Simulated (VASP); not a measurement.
## Cm2Ge: single point with PBE

The system is Cm2Ge.

```
CELL_PARAMETERS angstrom
0.00000 3.50720 3.50720
3.50720 0.00000 3.50720
3.50720 3.50720 0.00000
ATOMIC_POSITIONS crystal
Cm 0.25000 0.25000 0.25000
Cm 0.75000 0.75000 0.75000
Ge 0.00000 0.00000 0.00000
```

| Property | Result |
| --- | --- |
| Program | VASP 6.6.1 |
| Task | single point |
| Functional | PBE |
| Potentials or basis | VASP PAW PBE potentials, release 64 (Cm, Ge_d) |
| Cutoff | 520 eV |
| k mesh | 10 × 10 × 10 |
| Occupations | gaussian, width 0.05 eV |
| Spin | collinear spin |
| Starting moments | [7.6, 7.6, 0.0] μB |
| Dipole correction | no |
| k mesh for the DOS | 15 × 15 × 15 |
| Occupations for the DOS | tetrahedron |
| Further INCAR settings | ALGO = Normal; EDIFF = 1e-07 |

```yaml
Net_moment: 15.17 μB per cell
Site_moments: Cm +7.02; Ge -0.09 μB
Valence_electrons_inside_the_program's_atomic_spheres: Cm 16.20; Ge 12.43
```

Levels at points of the mesh, in eV from the Fermi level:
Spin up:
```tsv
k point	band 31	band 32	band 33	band 34	band 35	band 36
(0.00, 0.00, 0.00)	-2.66	-1.35	-1.35	0.01	4.90	4.90
```
Spin down:
```csv
k point,band 15,band 16,band 17,band 18,band 19,band 20
"(0.00, 0.00, 0.00)",-2.45,-2.45,-2.45,-0.61,0.30,0.30
```

Wall time 12 min on 1 thread of Intel(R) Xeon(R) 6975P-C (Granite Rapids), on a shared host, peak memory 0.71 GiB.

Caveat: the magnetic or orbital state may not be the lowest; spin-orbit coupling is left out, which moves the levels of the heavy elements.
